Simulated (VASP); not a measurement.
ZnH2I4, 7 atoms in the cell. It takes space group P2/m (No. 10, monoclinic). The conventional cell has a = 6.898 Å, b = 3.866 Å, c = 7.279 Å, α = 90.00°, β = 92.67°, γ = 90.00°. Within 3.6 Å of Zn (site symmetry 2/m) lie 6 I at 2.75 to 2.90 Å and 2 H at 3.45 Å. Within 3.5 Å of H (site symmetry 2/m) lie 6 I at 2.64 to 3.26 Å. H (site symmetry 2/m) has 6 I at 2.72 to 3.10 Å and 2 Zn at 3.45 Å within 3.6 Å. I (site symmetry m) has 3 H at 2.72 to 3.26 Å and 2 Zn at 2.90 Å within 3.6 Å. Within 3.7 Å of I (site symmetry m) lie 3 H at 2.64 to 3.10 Å and 1 Zn at 2.75 Å and 1 I at 3.61 Å. The cell was generated, and may not be a known phase.

- Program: VASP 6.6.1
- Task: single point
- Functional: PBE
- Potentials or basis: VASP PAW PBE potentials, release 64 (Zn, H, I)
- Cutoff: 500 eV
- k mesh: 2 × 3 × 2
- Occupations: gaussian, width 0.15 eV
- Spin: no spin polarisation
- Dipole correction: no
- Further INCAR settings: ALGO = Normal; EDIFF = 1e-06; NBANDS = 30

Potentials or basis: VASP PAW PBE potentials, release 64 (Zn, H, I).

Command:

```bash
$ cat potpaw_PBE.64/Zn/POTCAR potpaw_PBE.64/H/POTCAR potpaw_PBE.64/I/POTCAR > POTCAR
$ mpirun -np 1 vasp_std > vasp.out
```

Hardware: 1 thread of Intel(R) Xeon(R) Processor (Emerald Rapids) (shared host).

Q: Estimate the wall time of this run.

A: Run time: 54 s on 1 thread of Intel(R) Xeon(R) Processor (Emerald Rapids) (shared host), peak memory 0.27 GiB. Counts: scf iterations 14, k points 8.
